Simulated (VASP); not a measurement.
K, 1 atom in the cell. The structure is tetragonal, space group I4/mmm (No. 139). Conventional cell: a = 5.341 Å, b = 5.341 Å, c = 5.236 Å, α = 90.00°, β = 90.00°, γ = 90.00°.  This cell differs from its parent crystal: equal xx and yy strain of +2 %.

```yaml
Program: VASP 6.6.1
Task: electric field gradients
Functional: PBEsol
Potentials_or_basis: VASP PAW PBE potentials, release 64 (K_sv)
Cutoff: 400 eV
k_mesh: 10 × 10 × 10
Occupations: fermi-dirac, width 0.08 eV
Spin: no spin polarisation
Dipole_correction: no
Further_INCAR_settings: ALGO = Normal; EDIFF = 1e-08; NBANDS = 10
```

Potentials or basis: VASP PAW PBE potentials, release 64 (K_sv).

Launch:

```console
$ cat potpaw_PBE.64/K_sv/POTCAR > POTCAR
$ mpirun -np 1 vasp_std > vasp.out
```

Hardware: 1 thread of Intel(R) Xeon(R) Processor (Emerald Rapids), with other jobs on the host.

Problem. How long does it take, and how much memory?

Solution. Run time: 38 s on 1 thread of Intel(R) Xeon(R) Processor (Emerald Rapids), with other jobs on the host, peak memory 0.19 GiB. Counts: scf iterations 12, k points 102.
